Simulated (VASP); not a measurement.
# Al2VN3: single point with PBE

The system is Al2VN3.

```
Al V N
1.0
     2.85172    0.00032    0.00017
     0.00049    4.96624   -0.03128
     0.00059   -0.04508    7.24065
Al V N
4 2 6
Direct
  0.99996 0.33499 0.34089
  0.49997 0.82698 0.33298
  0.50005 0.16500 0.65912
  0.00004 0.67304 0.66701
  0.49997 0.46887 0.00198
  0.00000 0.03112 0.99802
  0.00004 0.33907 0.81445
  0.50005 0.83892 0.82721
  0.49993 0.16091 0.18555
  0.99994 0.66109 0.17278
  0.50002 0.50205 0.50009
  0.00003 0.99796 0.49992
```

```
Program                : VASP 6.6.1
Task                   : single point
Functional             : PBE
Potentials or basis    : VASP PAW PBE potentials, release 64 (Al, V_sv, N)
Cutoff                 : 600 eV
k mesh                 : 8 × 4 × 4
Occupations            : gaussian, width 0.2 eV
Spin                   : no spin polarisation
Dipole correction      : no
Further INCAR settings : ALGO = Normal; EDIFF = 1e-06; NBANDS = 46
```

```json
{
  "Pressure": "0.0 GPa",
  "Largest force": "0.067 eV/Å",
  "Band gap on the k mesh": "zero (bands 34 and 35 overlap by 0.12 eV)"
}
```

Forces in eV/Å, atoms in the order of the input:
```
Al   0.001 -0.001 -0.002
Al   0.000 -0.002 -0.010
Al   0.000  0.002  0.002
Al   0.000  0.001  0.011
V    0.001  0.067  0.003
V    0.000 -0.067 -0.004
N    0.000 -0.006 -0.042
N    0.000 -0.012 -0.036
N    0.001  0.008  0.043
N    0.000  0.011  0.037
N   -0.001 -0.001  0.003
N    0.000  0.001 -0.006
```

Stress tensor (GPa, compression positive):
```
-0.05 -0.04 -0.02
-0.04  0.08 -0.04
-0.02 -0.04 -0.05
```

Levels at points of the mesh, in eV from the Fermi level:
```tsv
k point	band 32	band 33	band 34	band 35	band 36	band 37
(0.00, 0.00, 0.00)	-1.36	-1.36	-0.26	-0.03	0.30	1.64
(0.50, 0.00, 0.00)	-3.09	-0.59	-0.58	1.16	1.16	1.69
(0.00, 0.50, 0.00)	-2.05	-0.87	-0.25	0.27	0.46	1.44
(0.50, 0.50, 0.00)	-2.58	-1.62	-1.62	1.55	1.55	1.83
(0.00, 0.00, 0.50)	-1.69	-1.23	-0.01	0.18	0.31	1.76
(0.50, 0.00, 0.50)	-3.09	-0.45	-0.45	1.27	1.27	1.73
(0.00, 0.50, 0.50)	-2.26	-1.13	-0.37	0.24	0.52	1.52
(0.50, 0.50, 0.50)	-3.06	-1.26	-1.26	1.56	1.56	1.93
```

It took 12 min on 1 thread of Oxide Virtual Turin-like Processor, with other jobs on the host, peak memory 0.4 GiB.

Caveat: the run has no spin polarisation. With open d or f shells a metallic result of PBE can be an artefact of self-interaction; +U or a hybrid may open a gap.
